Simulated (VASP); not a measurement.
# CoCN (R3m) in VASP: notebook

The runs below take CoCN through single point, with LDA, PBEsol.

Program: VASP 6.6.1. These are calculated values, not measurements. Logs are shortened: lines on timing, memory, paths and dates and some standing lists are left out, and cuts for length are marked.

### 1 The cell of the first run

It takes space group R3m (No. 160, trigonal). The conventional cell has a = 2.841 Å, b = 2.841 Å, c = 10.964 Å, α = 90.00°, β = 90.00°, γ = 120.00°. Co (site symmetry 3m) has 3 N at 2.02 Å and 3 C at 2.03 Å within 2.7 Å. N (site symmetry 3m) has 1 C at 1.28 Å within 1.7 Å. C (site symmetry 3m) has 1 N at 1.28 Å within 1.7 Å.

### 2 Single point, LDA, collinear spin, ferromagnetic start

File INCAR:

```
SYSTEM = CoCN
PREC = Accurate
ENCUT = 600
EDIFF = 1E-6
ISMEAR = -1
SIGMA = 0.05
LREAL = .False.
LASPH = .True.
NELM = 200
ALGO = Normal
ISIF = 2
LWAVE = .False.
LCHARG = .False.
ISPIN = 2
MAGMOM = 2 0 0
LORBIT = 11
LMAXMIX = 4
GGA = CA
NBANDS = 20
GGA_COMPAT = .False.
```

File KPOINTS:

```
Automatic mesh
0
Gamma
  11 11 11
  0 0 0
```

File POSCAR:

```
CoCN
1.0
    1.4204375593      0.8200900072      3.6545042672
   -1.4204375593      0.8200900072      3.6545042672
    0.0000000000     -1.6401800144      3.6545042672
Co N C
1 1 1
Direct
    0.0025050000      0.0025050000      0.0025050000
    0.5618340000      0.5618340000      0.5618340000
    0.4448776700      0.4448776700      0.4448776700
```

Potentials or basis: VASP PAW LDA potentials, release 64 (Co, N, C).

Started as:

```
> cat potpaw_LDA.64/Co/POTCAR potpaw_LDA.64/N/POTCAR potpaw_LDA.64/C/POTCAR > POTCAR
> mpirun -np 1 vasp_std > vasp.out
```

OUTCAR:

```text
SYSTEM = CoCN
   PREC = Accurate
   ENCUT = 600
   EDIFF = 1E-6
   ISMEAR = -1
   LREAL = .False.
   LASPH = .True.
   NELM = 200
   ISIF = 2
   ISPIN = 2
   LORBIT = 11
   GGA = CA

 ion  position               nearest neighbor table
   1  0.003  0.003  0.003-   2 2.02   2 2.02   2 2.02   3 2.03   3 2.03   3 2.03
   2  0.562  0.562  0.562-   3 1.28   1 2.02   1 2.02   1 2.02
   3  0.445  0.445  0.445-   2 1.28   1 2.03   1 2.03   1 2.03

  LATTYP: Found a trigonal (rhomboedric) cell.
 ALAT       =     4.0056949358
 COS(alpha) =     0.7485112584

  Lattice vectors:

 A1 = (   1.4204375593,   0.8200900072,   3.6545042672)
 A2 = (  -1.4204375593,   0.8200900072,   3.6545042672)
 A3 = (   0.0000000000,  -1.6401800144,   3.6545042672)

Analysis of symmetry for initial positions (statically):
=====================================================================
 Subroutine PRICEL returns:
 Original cell was already a primitive cell.

 Routine SETGRP: Setting up the symmetry group for a
 trigonal (rhombohedral) supercell.

 Subroutine GETGRP returns: Found  6 space group operations
 (whereof  6 operations were pure point group operations)
 out of a pool of 12 trial point group operations.

The static configuration has the point symmetry C_3v.

Analysis of symmetry for dynamics (positions and initial velocities):
=====================================================================
 Subroutine PRICEL returns:
 Original cell was already a primitive cell.

 Routine SETGRP: Setting up the symmetry group for a
 trigonal (rhombohedral) supercell.

 Subroutine GETGRP returns: Found  6 space group operations
 (whereof  6 operations were pure point group operations)
 out of a pool of 12 trial point group operations.

The dynamic configuration has the point symmetry C_3v.

Analysis of structural, dynamic, and magnetic symmetry:
=====================================================================
 Subroutine PRICEL returns:
 Original cell was already a primitive cell.

 Routine SETGRP: Setting up the symmetry group for a
 trigonal (rhombohedral) supercell.

 Subroutine GETGRP returns: Found  6 space group operations
 (whereof  6 operations were pure point group operations)
 out of a pool of 12 trial point group operations.

The overall configuration has the point symmetry C_3v.

 Subroutine INISYM returns: Found  6 space group operations
 (whereof  6 operations are pure point group operations),
 and found     1 'primitive' translations

----------------------------------------------------------------------------------------

                                     Primitive cell

  volume of cell :      25.5425

  direct lattice vectors                    reciprocal lattice vectors
     1.420437559  0.820090007  3.654504267     0.352004209  0.203229725  0.091211642
    -1.420437559  0.820090007  3.654504267    -0.352004209  0.203229725  0.091211642
     0.000000000 -1.640180014  3.654504267     0.000000000 -0.406459450  0.091211642

  length of vectors
     4.005694936  4.005694936  4.005694936     0.416567939  0.416567939  0.416567939

  position of ions in fractional coordinates (direct lattice)
     0.002505000  0.002505000  0.002505000
     0.561834000  0.561834000  0.561834000
     0.444877670  0.444877670  0.444877670

  ion indices of the primitive-cell ions
   primitive index   ion index
                 1           1
                 2           2
                 3           3

----------------------------------------------------------------------------------------

 KPOINTS: Automatic mesh

Automatic generation of k-mesh.
 Grid dimensions read from file:
 generate k-points for:   11   11   11

 Generating k-lattice:

  Cartesian coordinates                     Fractional coordinates (reciprocal lattice)
     0.032000383  0.018475430  0.008291967     0.090909091  0.000000000 -0.000000000
    -0.032000383  0.018475430  0.008291967     0.000000000  0.090909091 -0.000000000
     0.000000000 -0.036950859  0.008291967    -0.000000000 -0.000000000  0.090909091

  Length of vectors
     0.037869813  0.037869813  0.037869813

  Shift w.r.t. Gamma in fractional coordinates (k-lattice)
     0.000000000  0.000000000  0.000000000

 Subroutine IBZKPT returns following result:
 ===========================================

 Found    146 irreducible k-points:

 Following reciprocal coordinates:
            Coordinates               Weight
  0.000000  0.000000  0.000000      1.000000
  0.090909  0.000000  0.000000      6.000000
  0.181818 -0.000000 -0.000000      6.000000
  0.272727 -0.000000 -0.000000      6.000000
  0.363636 -0.000000 -0.000000      6.000000
  0.454545 -0.000000  0.000000      6.000000
[... 16 lines left out ...]
 -0.272727  0.181818  0.000000     12.000000
 -0.181818  0.181818  0.000000      6.000000
 [... further k-points ...]
   k-points           NKPTS =    146   k-points in BZ     NKDIM =    146   number of bands    NBANDS=     20
   number of dos      NEDOS =    301   number of ions     NIONS =      3
   total plane-waves  NPLWV =  32768
   dimension x,y,z NGX =    32 NGY =   32 NGZ =   32
   dimension x,y,z NGXF=    64 NGYF=   64 NGZF=   64
   ions per type =               1   1   1
   NGX,Y,Z   is equivalent  to a cutoff of  13.28, 13.28, 13.28 a.u.
   NGXF,Y,Z  is equivalent  to a cutoff of  26.56, 26.56, 26.56 a.u.
 SYSTEM =  CoCN
   PREC   = accura    normal or accurate (medium, high low for compatibility)
   ISTART =      0    job   : 0-new  1-cont  2-samecut
   ICHARG =      2    charge: 1-file 2-atom 10-const
   ISPIN  =      2    spin polarized calculation?
   LNONCOLLINEAR =      F non collinear calculations
   LSORBIT =      F    spin-orbit coupling
   LASPH  =      T    aspherical Exc in radial PAW
   ENCUT  =  600.0 eV  44.10 Ry    6.64 a.u.   8.00  8.00  8.00*2*pi/ulx,y,z
   NELM   =    200;   NELMIN=  2; NELMDL= -5     # of ELM steps
   EDIFF  = 0.1E-05   stopping-criterion for ELM
   LREAL  =      F    real-space projection
   EDIFFG = 0.1E-04   stopping-criterion for IOM
   NSW    =      0    number of steps for IOM
   IBRION =     -1    ionic relax: 0-MD 1-quasi-New 2-CG
   NFREE  =      0    steps in history (QN), initial steepest desc. (CG)
   ISIF   =      2    stress and relaxation
   ISYM   =      2    0-nonsym 1-usesym 2-fastsym
   POTIM  = 0.5000    time-step for ionic-motion
   TEBEG  =    0.0;   TEEND  =   0.0 temperature during run
   PSTRESS=    0.0 pullay stress
   NELECT =      18.0000    total number of electrons
   NUPDOWN=      -1.0000    fix difference up-down
   EMIN   =  10.00;   EMAX   =-10.00  energy-range for DOS
   EFERMI =   0.00;   METHOD = LEGACY
   ISMEAR =    -1;   SIGMA  =   0.05  broadening in eV -4-tet -1-fermi 0-gaus
   EFERMI_NEDOS =   21; number of points for ismear=-14 and -15
   IALGO  =     38    algorithm
   IMIX   =      4    mixing-type and parameters
     AMIX     =   0.40;   BMIX     =  1.00
     AMIX_MAG =   1.60;   BMIX_MAG =  1.00
  volume/ion in A,a.u.               =       8.51        57.46
  Fermi-wavevector in a.u.,A,eV,Ry     =   1.456838  2.753024 28.876684  2.122376
  Thomas-Fermi vector in A             =   2.573709
   LORBIT       =     11    0 simple, 1 ext, 2 COOP (PROOUT), +10 PAW based schemes
   GGA     = CA    functional components
   LHFCALC =     F    Hartree Fock is set to
   AEXX    =    0.0000 exact exchange contribution
   IVDW    =     0    specifies the selected vdW correction
   LEPSILON=     F    determine dielectric tensor
   LRPA    =     F    only Hartree local field effects (RPA)
 spin polarized calculation
  energy-cutoff  :      600.00
  volume of cell :       25.54
 maximum number of plane-waves:       875
   NGX = 17   NGY = 17   NGZ = 17

 number of electron      17.9999998 magnetization      -0.0318038

 number of electron      17.9999998 magnetization       0.0008458

 Free energy of the ion-electron system (eV)
  ---------------------------------------------------
  ext. energy  EPLUGINS =         0.00000000
  ---------------------------------------------------
  free energy    TOTEN  =       -26.55816933 eV

  energy without entropy =      -26.54900735  energy(sigma->0) =      -26.55358834

 E-fermi :   7.5028     XC(G=0): -12.8831

 val. band max:        7.4964667766   @ k =  -0.3636   0.4545   0.3636
 cond. band min:       7.5041071233   @ k =   0.3636  -0.0000  -0.0000
 fundamental gap:      0.0076403467
 Fermi energy:         7.5028280700

 spin component 1

 k-point     1 :       0.0000    0.0000    0.0000
  band No.  band energies     occupation
      1     -11.4484      1.00000
      2      -1.4466      1.00000
      3      -0.6871      1.00000
      4       4.2156      1.00000
      5       4.2156      1.00000
      6       5.3961      1.00000
[... 12 lines left out ...]
     19      26.7697      0.00000
[... 513 lines left out ...]
      4       1.9833      1.00000
      5       3.0721      1.00000
      6       4.9019      1.00000
[... 12 lines left out ...]
     19      28.6968      0.00000
     20      29.9906      0.00000

 [... further k-points ...]

 spin component 2

 k-point     1 :       0.0000    0.0000    0.0000
  band No.  band energies     occupation
      1     -11.4484      1.00000
      2      -1.4465      1.00000
      3      -0.6872      1.00000
      4       4.2161      1.00000
      5       4.2161      1.00000
      6       5.3963      1.00000
[... 12 lines left out ...]
     19      26.7700      0.00000
[... 513 lines left out ...]
      4       1.9835      1.00000
      5       3.0723      1.00000
      6       4.9024      1.00000
[... 12 lines left out ...]
     19      28.6969      0.00000
     20      29.9906      0.00000

 [... further k-points ...]

------------------------ aborting loop because EDIFF is reached ----------------------------------------

  FORCE on cell =-STRESS in cart. coord.  units (eV):
  Direction    XX          YY          ZZ          XY          YZ          ZX
  --------------------------------------------------------------------------------------
  -------------------------------------------------------------------------------------
  Total       -3.5691697     -3.5691697     -5.4100935      0.0000000     -0.0000000     -0.0000000
  in kB     -223.8795297   -223.8795297   -339.3532073      0.0000000     -0.0000000     -0.0000000
  external PRESSURE =    -262.3707556 kB  Pullay stress =       0.0000000 kB

 VOLUME and BASIS-vectors are now :
 -----------------------------------------------------------------------------
  energy-cutoff  :      600.00
  volume of cell :       25.54
      direct lattice vectors                 reciprocal lattice vectors
     1.420437559  0.820090007  3.654504267     0.352004209  0.203229725  0.091211642
    -1.420437559  0.820090007  3.654504267    -0.352004209  0.203229725  0.091211642
     0.000000000 -1.640180014  3.654504267     0.000000000 -0.406459450  0.091211642

 POSITION                                       TOTAL-FORCE (eV/Angst)
 -----------------------------------------------------------------------------------
      0.00000      0.00000      0.02746         0.000000      0.000000     -0.104409
      0.00000      0.00000      6.15967         0.000000      0.000000     -0.651263
      0.00000      0.00000      4.87742         0.000000     -0.000000      0.755672
 -----------------------------------------------------------------------------------
    total drift:                                0.000000     -0.000000      0.000252

  FREE ENERGIE OF THE ION-ELECTRON SYSTEM (eV)
  ---------------------------------------------------
  free  energy   TOTEN  =       -26.5581693298 eV

  energy  without entropy=      -26.5490073477  energy(sigma->0) =      -26.55358834

 total charge

# of ion       s       p       d       tot
------------------------------------------
    1        0.403   0.595   7.405   8.404
    2        1.237   2.525   0.000   3.763
    3        0.875   1.565   0.000   2.440
--------------------------------------------------
tot          2.516   4.686   7.405  14.606

 magnetization (x)

# of ion       s       p       d       tot
------------------------------------------
    1       -0.000  -0.000   0.000   0.000
    2       -0.000  -0.000   0.000  -0.000
    3       -0.000  -0.000   0.000  -0.000
--------------------------------------------------
tot         -0.000  -0.000   0.000   0.000
```

It took 4.2 min on 1 thread of Oxide Virtual Turin-like, shared host; peak memory 0.24 GiB.

What came out:

- Free energy: -26.5582 eV
- Pressure: -26.2 GPa
- Largest force: 0.756 eV/Å
- Band gap on the k mesh: zero (filled and empty bands overlap)
- Net moment: 0.00 μB per cell
- Valence electrons inside the program's atomic spheres: Co 8.40; N 3.76; C 2.44

Forces on the atoms (eV/Å):
```
Co   0.000  0.000 -0.104
N    0.000  0.000 -0.651
C    0.000  0.000  0.756
```

Stress tensor (GPa, compression positive):
```
-22.39   0.00   0.00
  0.00 -22.39   0.00
  0.00   0.00 -33.94
```

Caveat: the stress differs along the axes, from -34 to -22 GPa; the moments typed at the start vanished in this run.

(Part 1 of 3 ends here.)
